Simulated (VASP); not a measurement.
TaRe, 2 atoms in the cell. The typed cell holds 2 atoms: a = 2.791 Å, b = 2.791 Å, c = 4.444 Å, α = 90.00°, β = 90.00°, γ = 110.22°. 

- Program: VASP 6.6.1
- Task: single point
- Functional: PBEsol
- Potentials or basis: VASP PAW PBE potentials, release 64 (Ta_pv, Re)
- Cutoff: 520 eV
- k mesh: 7 × 7 × 4
- Occupations: methfessel-paxton, width 0.15 eV
- Spin: no spin polarisation
- Dipole correction: no
- Further INCAR settings: ALGO = Normal; EDIFF = 1e-06; NBANDS = 16

Potentials or basis: VASP PAW PBE potentials, release 64 (Ta_pv, Re).

Launch:

```bash
$ cat potpaw_PBE.64/Ta_pv/POTCAR potpaw_PBE.64/Re/POTCAR > POTCAR
$ mpirun -np 1 vasp_std > vasp.out
```

Hardware: 1 thread of Intel(R) Xeon(R) Platinum 8259CL CPU @ 2.50GHz (Skylake/Cascade Lake), on a shared host.

Estimate the wall time of this run.

Run time: 51 s on 1 thread of Intel(R) Xeon(R) Platinum 8259CL CPU @ 2.50GHz (Skylake/Cascade Lake), on a shared host, peak memory 0.19 GiB. Counts: scf iterations 13, k points 99.
